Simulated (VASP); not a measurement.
# NaCl (Fm-3m) in VASP: notebook

NaCl is run at these levels: PBE; tasks: single point.

Everything below comes from runs of VASP 6.6.1. Logs are shortened: lines on timing, memory, paths and dates and some standing lists are left out, and cuts for length are marked.

## (1) The cell of the first run

Symmetry: Fm-3m, No. 225, cubic system. Conventional cell: a = 5.696 Å, b = 5.696 Å, c = 5.696 Å, α = 90.00°, β = 90.00°, γ = 90.00°. Na (site symmetry m-3m) has 6 Cl at 2.85 Å within 3.8 Å. Within 3.8 Å of Cl (site symmetry m-3m) lie 6 Na at 2.85 Å.

## (2) Single point, PBE

Input file INCAR:

```
  PREC = Accurate
  ENCUT = 500
  EDIFF = 1E-6
  ISMEAR = 0
  SIGMA = 0.005
  LREAL = False
  LASPH = True
  NELM = 120
  ALGO = Normal
  ISIF = 2
  LWAVE = False
  LCHARG = True
  GGA = PE
  LELF = True
  LVHAR = True
  NBANDS = 14
  GGA_COMPAT = False
```

Input file KPOINTS:

```
Automatic mesh
0
Gamma
  10 10 10
```

Input file POSCAR:

```
NaCl
1.0
    0.0000000000      2.8479479696      2.8479479696
    2.8479479696      0.0000000000      2.8479479696
    2.8479479696      2.8479479696      0.0000000000
Na Cl
1 1
Direct
    0.0000000000      0.0000000000      0.0000000000
    0.5000000000      0.5000000000      0.5000000000
```

Potentials or basis: VASP PAW PBE potentials, release 64 (Na_pv, Cl).

Started as:

```console
$ cat potpaw_PBE.64/Na_pv/POTCAR potpaw_PBE.64/Cl/POTCAR > POTCAR
$ mpirun -np 1 vasp_std > vasp.out
```

OUTCAR:

```text
PREC = Accurate
   ENCUT = 500
   EDIFF = 1E-6
   ISMEAR = 0
   LREAL = False
   LASPH = True
   NELM = 120
   ISIF = 2
   GGA = PE

 ion  position               nearest neighbor table
   1  0.000  0.000  0.000-
   2  0.500  0.500  0.500-

  LATTYP: Found a face centered cubic cell.
 ALAT       =     5.6958959392

  Lattice vectors:

 A1 = (   0.0000000000,   2.8479479696,   2.8479479696)
 A2 = (   2.8479479696,   0.0000000000,   2.8479479696)
 A3 = (   2.8479479696,   2.8479479696,   0.0000000000)

Analysis of symmetry for initial positions (statically):
=====================================================================
 Subroutine PRICEL returns:
 Original cell was already a primitive cell.

 Routine SETGRP: Setting up the symmetry group for a
 face centered cubic supercell.

 Subroutine GETGRP returns: Found 48 space group operations
 (whereof 48 operations were pure point group operations)
 out of a pool of 48 trial point group operations.

The static configuration has the point symmetry O_h .

Analysis of symmetry for dynamics (positions and initial velocities):
=====================================================================
 Subroutine PRICEL returns:
 Original cell was already a primitive cell.

 Routine SETGRP: Setting up the symmetry group for a
 face centered cubic supercell.

 Subroutine GETGRP returns: Found 48 space group operations
 (whereof 48 operations were pure point group operations)
 out of a pool of 48 trial point group operations.

The dynamic configuration has the point symmetry O_h .

 Subroutine INISYM returns: Found 48 space group operations
 (whereof 48 operations are pure point group operations),
 and found     1 'primitive' translations

----------------------------------------------------------------------------------------

                                     Primitive cell

  volume of cell :      46.1983

  direct lattice vectors                    reciprocal lattice vectors
     0.000000000  2.847947970  2.847947970    -0.175565005  0.175565005  0.175565005
     2.847947970  0.000000000  2.847947970     0.175565005 -0.175565005  0.175565005
     2.847947970  2.847947970  0.000000000     0.175565005  0.175565005 -0.175565005

  length of vectors
     4.027606644  4.027606644  4.027606644     0.304087509  0.304087509  0.304087509

  position of ions in fractional coordinates (direct lattice)
     0.000000000  0.000000000  0.000000000
     0.500000000  0.500000000  0.500000000
[... 87 lines left out ...]
   PSTRESS=    0.0 pullay stress
   NELECT =      14.0000    total number of electrons
   NUPDOWN=      -1.0000    fix difference up-down
   EMIN   =  10.00;   EMAX   =-10.00  energy-range for DOS
   EFERMI =   0.00;   METHOD = LEGACY
   ISMEAR =     0;   SIGMA  =   0.01  broadening in eV -4-tet -1-fermi 0-gaus
   EFERMI_NEDOS =   21; number of points for ismear=-14 and -15
   IALGO  =     38    algorithm
   IMIX   =      4    mixing-type and parameters
     AMIX     =   0.40;   BMIX     =  1.00
     AMIX_MAG =   1.60;   BMIX_MAG =  1.00
  volume/ion in A,a.u.               =      23.10       155.88
  Fermi-wavevector in a.u.,A,eV,Ry     =   1.099619  2.077978 16.451639  1.209161
  Thomas-Fermi vector in A             =   2.236016
   LORBIT       =      0    0 simple, 1 ext, 2 COOP (PROOUT), +10 PAW based schemes
   GGA     = PE    functional components
   LHFCALC =     F    Hartree Fock is set to
   AEXX    =    0.0000 exact exchange contribution
   IVDW    =     0    specifies the selected vdW correction
   LEPSILON=     F    determine dielectric tensor
   LRPA    =     F    only Hartree local field effects (RPA)
 non-spin polarized calculation
 Gauss-broadening in eV      SIGMA  =   0.01
  energy-cutoff  :      500.00
  volume of cell :       46.20
 maximum number of plane-waves:      1211
 NGX is ok and might be reduce to    30

 number of electron      13.9999992 magnetization

 Free energy of the ion-electron system (eV)
  ---------------------------------------------------
  ext. energy  EPLUGINS =         0.00000000
  ---------------------------------------------------
  free energy    TOTEN  =        -6.77771139 eV

  energy without entropy =       -6.77771139  energy(sigma->0) =       -6.77771139

 E-fermi :  -0.8003     XC(G=0):  -8.0407

 val. band max:       -0.8989795240   @ k =   0.0000   0.0000   0.0000
 cond. band min:       4.0959325389   @ k =   0.0000   0.0000   0.0000
 fundamental gap:      4.9949120629
 Fermi energy:        -0.8003403938

 k-point     1 :       0.0000    0.0000    0.0000
  band No.  band energies     occupation
      1     -21.7767      2.00000
      2     -21.7767      2.00000
      3     -21.7767      2.00000
      4     -13.4933      2.00000
      5      -0.8990      2.00000
      6      -0.8990      2.00000
      7      -0.8990      2.00000
      8       4.0959      0.00000
      9      10.1891      0.00000
     10      10.1891      0.00000
     11      10.1891      0.00000
     12      12.3119      0.00000
     13      12.3119      0.00000
     14      13.8693      0.00000
[... 377 lines left out ...]
      1     -21.7923      2.00000
      2     -21.7826      2.00000
      3     -21.7820      2.00000
      4     -13.1996      2.00000
      5      -2.2918      2.00000
      6      -1.4202      2.00000
      7      -1.3476      2.00000
      8       6.7795      0.00000
      9       7.7131      0.00000
     10       9.3913      0.00000
     11      12.0206      0.00000
     12      12.5534      0.00000
     13      14.1815      0.00000
     14      16.7579      0.00000

 [... further k-points ...]

------------------------ aborting loop because EDIFF is reached ----------------------------------------

  FORCE on cell =-STRESS in cart. coord.  units (eV):
  Direction    XX          YY          ZZ          XY          YZ          ZX
  --------------------------------------------------------------------------------------
  -------------------------------------------------------------------------------------
  Total       -0.0143873     -0.0143873     -0.0143873     -0.0000000      0.0000000      0.0000000
  in kB       -0.4989566     -0.4989566     -0.4989566     -0.0000000      0.0000000      0.0000000
  external PRESSURE =      -0.4989566 kB  Pullay stress =       0.0000000 kB

 VOLUME and BASIS-vectors are now :
 -----------------------------------------------------------------------------
  energy-cutoff  :      500.00
  volume of cell :       46.20
      direct lattice vectors                 reciprocal lattice vectors
     0.000000000  2.847947970  2.847947970    -0.175565005  0.175565005  0.175565005
     2.847947970  0.000000000  2.847947970     0.175565005 -0.175565005  0.175565005
     2.847947970  2.847947970  0.000000000     0.175565005  0.175565005 -0.175565005

 POSITION                                       TOTAL-FORCE (eV/Angst)
 -----------------------------------------------------------------------------------
      0.00000      0.00000      0.00000        -0.000000     -0.000000     -0.000000
      2.84795      2.84795      2.84795         0.000000      0.000000      0.000000
 -----------------------------------------------------------------------------------
    total drift:                               -0.000000      0.000000      0.000000

  FREE ENERGIE OF THE ION-ELECTRON SYSTEM (eV)
  ---------------------------------------------------
  free  energy   TOTEN  =        -6.7777113936 eV

  energy  without entropy=       -6.7777113936  energy(sigma->0) =       -6.77771139
```

OSZICAR:

```text
N       E                     dE             d eps       ncg     rms          rms(c)
DAV:   1     0.987932875674E+02    0.98793E+02   -0.69549E+03  1330   0.975E+02
DAV:   2     0.146283438549E+01   -0.97330E+02   -0.89372E+02  1452   0.265E+02
DAV:   3    -0.684543542051E+01   -0.83083E+01   -0.82560E+01  1718   0.720E+01
DAV:   4    -0.697907904773E+01   -0.13364E+00   -0.13360E+00  1550   0.999E+00
DAV:   5    -0.698192251223E+01   -0.28435E-02   -0.28433E-02  1726   0.147E+00    0.214E+00
DAV:   6    -0.678349849414E+01    0.19842E+00   -0.33374E-01  1654   0.327E+00    0.160E+00
DAV:   7    -0.677176730637E+01    0.11731E-01   -0.81980E-02  1750   0.161E+00    0.109E+00
DAV:   8    -0.677769807050E+01   -0.59308E-02   -0.10305E-02  1460   0.855E-01    0.293E-01
DAV:   9    -0.677758984755E+01    0.10822E-03   -0.21252E-04  1700   0.110E-01    0.169E-01
DAV:  10    -0.677772486357E+01   -0.13502E-03   -0.37835E-04  1514   0.142E-01    0.759E-02
DAV:  11    -0.677771164795E+01    0.13216E-04   -0.21926E-05  1742   0.408E-02    0.193E-02
DAV:  12    -0.677771139363E+01    0.25432E-06   -0.30313E-06  1496   0.149E-02
   1 F= -.67777114E+01 E0= -.67777114E+01  d E =-.802533-174
```

stdout:

```text
POSCAR found type information on POSCAR NaCl
 POSCAR found :  2 types and       2 ions
 scaLAPACK will be used
 LDA part: xc-table for (Slater+PW92), standard interpolation
 POSCAR, INCAR and KPOINTS ok, starting setup
 FFT: planning ... GRIDC
 FFT: planning ... GRID_SOFT
 FFT: planning ... GRID
 WAVECAR not read
 entering main loop
```

Wall time 32 s (1 thread of Intel Xeon 8481C, shared host); peak memory 0.17 GiB.

What came out:

```yaml
Free_energy: -6.7777 eV
Pressure: 0.0 GPa
Band_gap_on_the_k_mesh: 4.99 eV
```

Levels at points of the mesh, in eV from the valence-band top:
```tsv
k point	band 5	band 6	band 7	band 8	band 9	band 10
(0.00, 0.00, 0.00)	0.00	0.00	0.00	4.99	11.09	11.09
(0.50, 0.00, 0.00)	-1.84	-0.25	-0.25	7.22	10.38	10.90
(0.50, 0.50, 0.00)	-1.58	-0.57	-0.57	7.45	8.10	11.11
```

A k mesh can miss the band edges. As with any semilocal functional, this PBE gap is likely too small.

## (3) Single point, PBE (23.10 Å³/atom)

Input file INCAR:

```
SYSTEM = NaCl
ALGO     = Normal         ! electronic algorithm
EDIFF    = 1E-6           ! SCF threshold, eV
ENCUT    = 500            ! plane-wave cutoff, eV
GGA      = PE             ! functional
GGA_COMPAT= .False.      
ISIF     = 2              ! what is computed and relaxed
ISMEAR   = 0              ! smearing method
LASPH    = .True.         ! aspherical terms in the spheres
LCHARG   = .False.        ! write CHGCAR
LREAL    = .False.        ! projectors in reciprocal space
LWAVE    = .False.        ! write WAVECAR
NBANDS   = 14             ! bands
NELM     = 120            ! most SCF steps
PREC     = Accurate       ! precision mode
SIGMA    = 0.05           ! smearing width, eV
```

Input file KPOINTS:

```
k-points
0
Gamma
  10 10 10
  0 0 0
```

POSCAR is that of step 2.

Potentials or basis: VASP PAW PBE potentials, release 64 (Na_pv, Cl).

Started as:

```console
$ cat potpaw_PBE.64/Na_pv/POTCAR potpaw_PBE.64/Cl/POTCAR > POTCAR
$ mpirun -np 1 vasp_std > vasp.out
```

Wall time 28 s (1 thread of Intel Xeon 8481C, shared host); peak memory 0.17 GiB.

Results (log left out):

| Quantity | Value |
| --- | --- |
| Free energy | -6.7777 eV |
| Pressure | 0.0 GPa |
| Band gap on the k mesh | 4.99 eV |

Levels at points of the mesh, in eV from the valence-band top:
```
           k point  band 4  band 5  band 6  band 7  band 8  band 9  band 10  band 11
(0.00, 0.00, 0.00)  -12.59    0.00    0.00    0.00    4.99   11.09    11.09    11.09
(0.50, 0.00, 0.00)  -12.29   -1.84   -0.25   -0.25    7.22   10.38    10.90    10.90
(0.50, 0.50, 0.00)  -12.24   -1.58   -0.57   -0.57    7.45    8.10    11.11    14.51
```

A k mesh can miss the band edges. PBE gaps usually lie below the measured ones, often by a third to a half.

## (4) Single point, PBE

Input file INCAR:

```
SYSTEM = NaCl
  ALGO = Normal
  EDIFF = 1E-6
  ENCUT = 500
  GGA = PE
  GGA_COMPAT = .False.
  ISIF = 2
  ISMEAR = 1
  LASPH = .True.
  LCHARG = .False.
  LREAL = .False.
  LWAVE = .False.
  NBANDS = 14
  NELM = 120
  PREC = Accurate
  SIGMA = 0.001
```

KPOINTS is that of step 3.

Input file POSCAR:

```
NaCl
1.0
    0.0000000000      2.8479480661      2.8479480661
    2.8479480661      0.0000000000      2.8479480661
    2.8479480661      2.8479480661      0.0000000000
Na Cl
1 1
Direct
    0.0000000000      0.0000000000      0.0000000000
    0.5000000000      0.5000000000      0.5000000000
```

Started as:

```console
$ cat potpaw_PBE.64/Na_pv/POTCAR potpaw_PBE.64/Cl/POTCAR > POTCAR
$ mpirun -np 1 vasp_std > vasp.out
```

It took 29 s on 1 thread of Intel Xeon 8481C, shared host; peak memory 0.17 GiB.

It converged, with:

- Free energy: -6.7777 eV
- Pressure: 0.0 GPa
- Band gap on the k mesh: 4.99 eV

Levels at points of the mesh, in eV from the valence-band top:
| k point | band 5 | band 6 | band 7 | band 8 | band 9 | band 10 |
| --- | --- | --- | --- | --- | --- | --- |
| (0.00, 0.00, 0.00) | 0.00 | 0.00 | 0.00 | 4.99 | 11.09 | 11.09 |
| (0.50, 0.00, 0.00) | -1.84 | -0.25 | -0.25 | 7.22 | 10.38 | 10.90 |
| (0.50, 0.50, 0.00) | -1.58 | -0.57 | -0.57 | 7.45 | 8.10 | 11.11 |

## (5) The runs side by side

| smearing | gap on the mesh (eV) | pressure (GPa) |
| --- | --- | --- |
| gaussian 0.005 eV | 4.99 | 0.0 |
| gaussian 0.05 eV | 4.99 | 0.0 |
| methfessel-paxton 0.001 eV | 4.99 | 0.0 |

Alike in all rows: task single point; level PBE; potentials or basis VASP PAW PBE potentials, release 64 (Na_pv, Cl); no spin polarisation; cell as given; k mesh 10 × 10 × 10; cutoff (eV) 500.

Total energies depend on the potentials used, so only differences within one code and one set of settings carry meaning.
